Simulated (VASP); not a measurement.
## Mo4CS8F3: single point with PBE+D3(BJ)

The system is Mo4CS8F3, a slab with vacuum.

```
S Mo C F
1.0
     6.30590    0.00000    0.00000
    -3.15295    5.46107    0.00000
     0.00000    0.00000   21.58212
S Mo C F
8 4 1 3
Direct
  0.66667 0.33333 0.37068
  0.66667 0.83333 0.37068
  0.16667 0.33333 0.37068
  0.16667 0.83333 0.37068
  0.66679 0.33323 0.51587
  0.66677 0.83356 0.51587
  0.16644 0.33321 0.51587
  0.16667 0.83333 0.51613
  0.33329 0.16657 0.44338
  0.33328 0.66671 0.44338
  0.83333 0.16667 0.44315
  0.83343 0.66672 0.44338
  0.50000 0.50000 0.64156
  0.38636 0.26785 0.66027
  0.73215 0.61850 0.66027
  0.38150 0.61364 0.66027
```

| Quantity | Value |
| --- | --- |
| Program | VASP 6.6.1 |
| Task | single point |
| Functional | PBE |
| Dispersion | D3(BJ) |
| Potentials or basis | VASP PAW PBE potentials, release 64 (S, Mo_sv, C, F) |
| Cutoff | 520 eV |
| k mesh | 3 × 3 × 1 |
| Occupations | gaussian, width 0.05 eV |
| Spin | collinear spin |
| Starting moments | [0.0, 0.0, 0.0, 0.0, 0.0, 0.0, 0.0, 0.0, 0.0, 0.0, 0.0, 0.0, 1.0, 0.0, 0.0, 0.0] μB |
| Dipole correction | yes |
| Further INCAR settings | ALGO = Normal; EDIFF = 1e-06; NBANDS = 82; NELMDL = -8 |

```
Largest force                                         : 0.447 eV/Å
Band gap on the k mesh                                : 1.39 eV (least direct gap 1.49 eV)
Net moment                                            : 1.00 μB per cell
Site moments                                          : S +0.00, +0.01 (each value once); Mo -0.00, +0.04 (each value once); C +0.40; F +0.07 μB
Valence electrons inside the program's atomic spheres : S 3.71; Mo 12.47, 12.48 (each value once); C 2.32; F 6.12
Dispersion energy per atom                            : -0.257 eV
```

Forces in eV/Å, atoms in the order of the input:
```
S   -0.016  0.009  0.002
S    0.000 -0.018  0.002
S    0.016  0.009  0.002
S    0.000  0.000  0.024
S    0.000  0.000 -0.015
S    0.000  0.000 -0.015
S    0.000  0.000 -0.015
S    0.000  0.000 -0.010
Mo   0.000  0.004  0.000
Mo   0.003 -0.002  0.000
Mo   0.000  0.000  0.000
Mo  -0.003 -0.002  0.000
C    0.000  0.000 -0.394
F    0.004 -0.425  0.139
F    0.365  0.216  0.139
F   -0.370  0.208  0.139
```

Levels at points of the mesh, in eV from the valence-band top:
Spin up:
```tsv
k point	band 62	band 63	band 64	band 65	band 66	band 67	band 68	band 69
(0.00, 0.00, 0.00)	-0.80	-0.80	-0.49	0.00	2.21	2.21	2.22	2.69
```
Spin down:
| k point | band 60 | band 61 | band 62 | band 63 | band 64 | band 65 | band 66 | band 67 | band 68 | band 69 |
| --- | --- | --- | --- | --- | --- | --- | --- | --- | --- | --- |
| (0.00, 0.00, 0.00) | -1.05 | -0.80 | -0.80 | -0.80 | -0.25 | 1.92 | 2.21 | 2.22 | 2.22 | 2.70 |

Run time: 25 min on 1 thread of Intel(R) Xeon(R) Platinum 8259CL CPU @ 2.50GHz (Skylake/Cascade Lake), on a shared host, peak memory 1.2 GiB.
